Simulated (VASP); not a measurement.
# BaTiO3 (P1) in VASP: notebook

Runs on BaTiO3. Level: PBE. Tasks: single point.

All numbers are computed with VASP 6.6.1; they aren't measurements. Logs are shortened: lines on timing, memory, paths and dates and some standing lists are left out, and cuts for length are marked.

**1. The cell of the first run**

The typed cell holds 5 atoms: a = 4.126 Å, b = 3.995 Å, c = 4.061 Å, α = 87.83°, β = 91.54°, γ = 89.71°.

**2. Single point, PBE (strain +0.0562 x Voigt [0, 0, 0, 0, 0, 1])**

File INCAR:

```
SYSTEM = BaTiO3
  ALGO = Normal
  EDIFF = 1E-7
  ENCUT = 520
  GGA = PE
  ISIF = 2
  ISMEAR = 0
  LASPH = .TRUE.
  LCHARG = .FALSE.
  LREAL = .FALSE.
  LWAVE = .FALSE.
  NBANDS = 28
  NELM = 60
  PREC = Accurate
  SIGMA = 0.05
```

File KPOINTS:

```
k-points
0
G
  6 6 6
  0 0 0
```

File POSCAR:

```
BaTiO3
1.0
    2.9095198403      1.7334469206      2.3563003940
   -2.8166215418      1.5725423478      2.3563003940
   -0.0928982984     -3.3059892684      2.3563003940
Ba Ti O
1 1 3
Direct
    0.0049545205      0.0049545205      0.0049545205
    0.5191875227      0.5191875227      0.5191875227
    0.4883938465      0.4883938465      0.9777702638
    0.4883938465      0.9777702638      0.4883938465
    0.9777702638      0.4883938465      0.4883938465
```

Potentials or basis: VASP PAW PBE potentials, release 64 (Ba_sv, Ti_sv, O).

Run with:

```sh
$ cat potpaw_PBE.64/Ba_sv/POTCAR potpaw_PBE.64/Ti_sv/POTCAR potpaw_PBE.64/O/POTCAR > POTCAR
$ mpirun -np 1 vasp_std > vasp.out
```

OUTCAR:

```text
SYSTEM = BaTiO3
   EDIFF = 1E-7
   ENCUT = 520
   GGA = PE
   ISIF = 2
   ISMEAR = 0
   LASPH = .TRUE.
   LREAL = .FALSE.
   NELM = 60
   PREC = Accurate

 ion  position               nearest neighbor table
   1  0.005  0.005  0.005-   4 2.76   3 2.78   5 2.80   5 2.80   5 2.81   3 2.87   3 2.87   4 2.94
                             4 2.94   4 2.96   3 2.98   5 3.00   2 3.40   2 3.43   2 3.47   2 3.48
   2  0.519  0.519  0.519-   4 1.84   3 1.87   5 1.90   4 2.18   3 2.21   5 2.24   1 3.40   1 3.43
                             1 3.47   1 3.48   1 3.55   1 3.55   1 3.62   1 3.64
   3  0.488  0.488  0.978-   2 1.87   2 2.21   1 2.78   1 2.87   1 2.87   1 2.98
   4  0.488  0.978  0.488-   2 1.84   2 2.18   1 2.76   1 2.94   1 2.94   1 2.96
   5  0.978  0.488  0.488-   2 1.90   2 2.24   1 2.80   1 2.80   1 2.81   1 3.00

  LATTYP: Found a triclinic cell.
 ALAT       =     5.5873731786
 B/A-ratio  =     0.7149685951
 C/A-ratio  =     0.7384164850
 COS(alpha) =     0.0050391436
 COS(beta)  =     0.0230756044
 COS(gamma) =     0.6874152236

  Lattice vectors:

 A1 = (  -2.7237232434,   4.8785316162,   0.0000000000)
 A2 = (  -2.8166215418,   1.5725423478,   2.3563003940)
 A3 = (   2.9095198403,   1.7334469206,   2.3563003940)

Analysis of symmetry for initial positions (statically):
=====================================================================
 Subroutine PRICEL returns:
 Original cell was already a primitive cell.

 Routine SETGRP: Setting up the symmetry group for a
 triclinic supercell.

 Subroutine GETGRP returns: Found  1 space group operations
 (whereof  1 operations were pure point group operations)
 out of a pool of  2 trial point group operations.

The static configuration has the point symmetry C_1 .

Analysis of symmetry for dynamics (positions and initial velocities):
=====================================================================
 Subroutine PRICEL returns:
 Original cell was already a primitive cell.

 Routine SETGRP: Setting up the symmetry group for a
 triclinic supercell.

 Subroutine GETGRP returns: Found  1 space group operations
 (whereof  1 operations were pure point group operations)
 out of a pool of  2 trial point group operations.

The dynamic configuration has the point symmetry C_1 .

 Subroutine INISYM returns: Found  1 space group operations
 (whereof  1 operations are pure point group operations),
 and found     1 'primitive' translations

----------------------------------------------------------------------------------------

                                     Primitive cell

  volume of cell :      66.8563

  direct lattice vectors                    reciprocal lattice vectors
     2.909519840  1.733446921  2.356300394     0.171940196  0.095995587  0.141464702
    -2.816621542  1.572542348  2.356300394    -0.177611157  0.105817980  0.141464702
    -0.092898298 -3.305989268  2.356300394     0.005670961 -0.201813568  0.141464702

  length of vectors
     4.125808463  3.994796352  4.060830787     0.242468236  0.250510339  0.246522084

  position of ions in fractional coordinates (direct lattice)
     0.004954521  0.004954521  0.004954521
     0.519187523  0.519187523  0.519187523
     0.488393847  0.488393847  0.977770264
     0.488393847  0.977770264  0.488393847
     0.977770264  0.488393847  0.488393847

  ion indices of the primitive-cell ions
   primitive index   ion index
                 1           1
                 2           2
                 3           3
                 4           4
                 5           5

----------------------------------------------------------------------------------------

 KPOINTS: k-points

Automatic generation of k-mesh.
 Grid dimensions read from file:
 generate k-points for:    6    6    6

 Generating k-lattice:

  Cartesian coordinates                     Fractional coordinates (reciprocal lattice)
     0.028656699  0.015999265  0.023577450     0.166666667  0.000000000  0.000000000
    -0.029601860  0.017636330  0.023577450     0.000000000  0.166666667  0.000000000
     0.000945160 -0.033635595  0.023577450     0.000000000  0.000000000  0.166666667

  Length of vectors
     0.040411373  0.041751723  0.041087014

  Shift w.r.t. Gamma in fractional coordinates (k-lattice)
     0.000000000  0.000000000  0.000000000

 Subroutine IBZKPT returns following result:
 ===========================================

 Found    112 irreducible k-points:

 Following reciprocal coordinates:
            Coordinates               Weight
  0.000000  0.000000  0.000000      1.000000
  0.166667 -0.000000  0.000000      2.000000
  0.333333 -0.000000  0.000000      2.000000
  0.500000  0.000000  0.000000      1.000000
 -0.000000  0.166667  0.000000      2.000000
  0.166667  0.166667 -0.000000      2.000000
[... 16 lines left out ...]
  0.333333 -0.000000  0.166667      2.000000
  0.500000  0.000000  0.166667      2.000000
 [... further k-points ...]
   k-points           NKPTS =    112   k-points in BZ     NKDIM =    112   number of bands    NBANDS=     28
   number of dos      NEDOS =    301   number of ions     NIONS =      5
   total plane-waves  NPLWV =  28800
   dimension x,y,z NGX =    32 NGY =   30 NGZ =   30
   dimension x,y,z NGXF=    64 NGYF=   60 NGZF=   60
   ions per type =               1   1   3
   NGX,Y,Z   is equivalent  to a cutoff of  12.89, 12.48, 12.28 a.u.
   NGXF,Y,Z  is equivalent  to a cutoff of  25.79, 24.97, 24.56 a.u.
 SYSTEM =  BaTiO3
   PREC   = accura    normal or accurate (medium, high low for compatibility)
   ISTART =      0    job   : 0-new  1-cont  2-samecut
   ICHARG =      2    charge: 1-file 2-atom 10-const
   ISPIN  =      1    spin polarized calculation?
   LNONCOLLINEAR =      F non collinear calculations
   LSORBIT =      F    spin-orbit coupling
   LASPH  =      T    aspherical Exc in radial PAW
   ENCUT  =  520.0 eV  38.22 Ry    6.18 a.u.   7.67  7.43  7.55*2*pi/ulx,y,z
   NELM   =     60;   NELMIN=  2; NELMDL= -5     # of ELM steps
   EDIFF  = 0.1E-06   stopping-criterion for ELM
   LREAL  =      F    real-space projection
   EDIFFG = 0.1E-05   stopping-criterion for IOM
   NSW    =      0    number of steps for IOM
   IBRION =     -1    ionic relax: 0-MD 1-quasi-New 2-CG
   NFREE  =      0    steps in history (QN), initial steepest desc. (CG)
   ISIF   =      2    stress and relaxation
   ISYM   =      2    0-nonsym 1-usesym 2-fastsym
   POTIM  = 0.5000    time-step for ionic-motion
   TEBEG  =    0.0;   TEEND  =   0.0 temperature during run
   PSTRESS=    0.0 pullay stress
   NELECT =      40.0000    total number of electrons
   NUPDOWN=      -1.0000    fix difference up-down
   EMIN   =  10.00;   EMAX   =-10.00  energy-range for DOS
   EFERMI =   0.00;   METHOD = LEGACY
   ISMEAR =     0;   SIGMA  =   0.05  broadening in eV -4-tet -1-fermi 0-gaus
   EFERMI_NEDOS =   21; number of points for ismear=-14 and -15
   IALGO  =     38    algorithm
   IMIX   =      4    mixing-type and parameters
     AMIX     =   0.40;   BMIX     =  1.00
     AMIX_MAG =   1.60;   BMIX_MAG =  1.00
  volume/ion in A,a.u.               =      13.37        90.23
  Fermi-wavevector in a.u.,A,eV,Ry     =   1.379476  2.606831 25.891249  1.902953
  Thomas-Fermi vector in A             =   2.504442
   LORBIT       =      0    0 simple, 1 ext, 2 COOP (PROOUT), +10 PAW based schemes
   GGA     = PE    functional components
   LHFCALC =     F    Hartree Fock is set to
   AEXX    =    0.0000 exact exchange contribution
   IVDW    =     0    specifies the selected vdW correction
   LEPSILON=     F    determine dielectric tensor
   LRPA    =     F    only Hartree local field effects (RPA)
 non-spin polarized calculation
 Gauss-broadening in eV      SIGMA  =   0.05
  energy-cutoff  :      520.00
  volume of cell :       66.86
 maximum number of plane-waves:      1817
   NGX = 15   NGY = 15   NGZ = 15

 number of electron      40.0000004 magnetization

 Free energy of the ion-electron system (eV)
  ---------------------------------------------------
  ext. energy  EPLUGINS =         0.00000000
  ---------------------------------------------------
  free energy    TOTEN  =       -39.98431175 eV

  energy without entropy =      -39.98431175  energy(sigma->0) =      -39.98431175

 E-fermi :   3.7551     XC(G=0): -11.0108

 val. band max:        3.4798115933   @ k =   0.5000   0.5000   0.5000
 cond. band min:       5.9336751771   @ k =   0.0000   0.0000   0.0000
 fundamental gap:      2.4538635838
 Fermi energy:         3.7550559080

 k-point     1 :       0.0000    0.0000    0.0000
  band No.  band energies     occupation
      1     -52.8544      2.00000
      2     -29.1374      2.00000
      3     -29.1113      2.00000
      4     -29.0827      2.00000
      5     -21.4607      2.00000
      6     -13.2939      2.00000
[... 20 lines left out ...]
     27       8.6407      0.00000
     28      10.3426      0.00000

 k-point     2 :       0.1667   -0.0000    0.0000
  band No.  band energies     occupation
      1     -52.8542      2.00000
      2     -29.1374      2.00000
      3     -29.1144      2.00000
      4     -29.0879      2.00000
      5     -21.4399      2.00000
      6     -13.3283      2.00000
[... 20 lines left out ...]
     27       9.0910      0.00000
     28      10.9347      0.00000

 k-point     3 :       0.3333   -0.0000    0.0000
  band No.  band energies     occupation
      1     -52.8539      2.00000
      2     -29.1382      2.00000
      3     -29.1239      2.00000
      4     -29.0940      2.00000
      5     -21.3977      2.00000
      6     -13.4350      2.00000
[... 20 lines left out ...]
     27      10.1032      0.00000
     28      11.7197      0.00000

 k-point     4 :       0.5000    0.0000    0.0000
  band No.  band energies     occupation
      1     -52.8538      2.00000
      2     -29.1402      2.00000
      3     -29.1286      2.00000
      4     -29.0954      2.00000
      5     -21.3762      2.00000
      6     -13.4998      2.00000
[... 578 lines left out ...]
     27       9.6092      0.00000
     28      11.1712      0.00000

 k-point    23 :       0.3333   -0.0000    0.1667
  band No.  band energies     occupation
      1     -52.8537      2.00000
      2     -29.1411      2.00000
      3     -29.1241      2.00000
      4     -29.1006      2.00000
      5     -21.3790      2.00000
      6     -13.3628      2.00000
[... 20 lines left out ...]
     27      10.6501      0.00000
     28      11.8201      0.00000

 k-point    24 :       0.5000    0.0000    0.1667
  band No.  band energies     occupation
      1     -52.8536      2.00000
      2     -29.1427      2.00000
      3     -29.1281      2.00000
      4     -29.1029      2.00000
      5     -21.3604      2.00000
      6     -13.3953      2.00000
[... 20 lines left out ...]
     27      11.2053      0.00000
     28      12.0591      0.00000

 [... further k-points ...]

------------------------ aborting loop because EDIFF is reached ----------------------------------------

  FORCE on cell =-STRESS in cart. coord.  units (eV):
  Direction    XX          YY          ZZ          XY          YZ          ZX
  --------------------------------------------------------------------------------------
  -------------------------------------------------------------------------------------
  Total        0.8993950      0.8533011      0.7524344     -2.4879667      0.0327435      0.2013846
  in kB       21.5535432     20.4489267     18.0317078    -59.6228581      0.7846810      4.8260786
  external PRESSURE =      20.0113926 kB  Pullay stress =       0.0000000 kB

 VOLUME and BASIS-vectors are now :
 -----------------------------------------------------------------------------
  energy-cutoff  :      520.00
  volume of cell :       66.86
      direct lattice vectors                 reciprocal lattice vectors
     2.909519840  1.733446921  2.356300394     0.171940196  0.095995587  0.141464702
    -2.816621542  1.572542348  2.356300394    -0.177611157  0.105817980  0.141464702
    -0.092898298 -3.305989268  2.356300394     0.005670961 -0.201813568  0.141464702

 POSITION                                       TOTAL-FORCE (eV/Angst)
 -----------------------------------------------------------------------------------
      0.00000      0.00000      0.03502         0.003845     -0.003466     -0.042783
      0.00000      0.00000      3.67009         0.313533     -0.028036     -0.107264
     -0.04546     -1.61787      4.60553         0.106152     -0.030161      0.036537
     -1.37839      0.76957      4.60553        -0.260810      0.213591      0.173298
      1.42385      0.84831      4.60553        -0.162719     -0.151929     -0.059788
 -----------------------------------------------------------------------------------
    total drift:                               -0.000839     -0.000081     -0.000043

  FREE ENERGIE OF THE ION-ELECTRON SYSTEM (eV)
  ---------------------------------------------------
  free  energy   TOTEN  =       -39.9843117543 eV

  energy  without entropy=      -39.9843117543  energy(sigma->0) =      -39.98431175
```

Wall time 2.7 min (1 thread of Intel Xeon Platinum 8488C (Sapphire Rapids), shared host); peak memory 0.33 GiB.

What came out:

```
Free energy            : -39.9843 eV
Pressure               : 2.0 GPa
Largest force          : 0.379 eV/Å
Band gap on the k mesh : 2.45 eV (least direct gap 2.92 eV)
```

Forces in eV/Å, atoms in the order of the input:
```
Ba   0.004 -0.003 -0.043
Ti   0.314 -0.028 -0.107
O    0.106 -0.030  0.037
O   -0.261  0.214  0.173
O   -0.163 -0.152 -0.060
```

Caveat: the cell differs from its parent crystal (strain +0.0562 x Voigt [0, 0, 0, 0, 0, 1]); spin-orbit coupling is left out, which moves the levels of the heavy elements.

(Continued in part 2 of 2.)
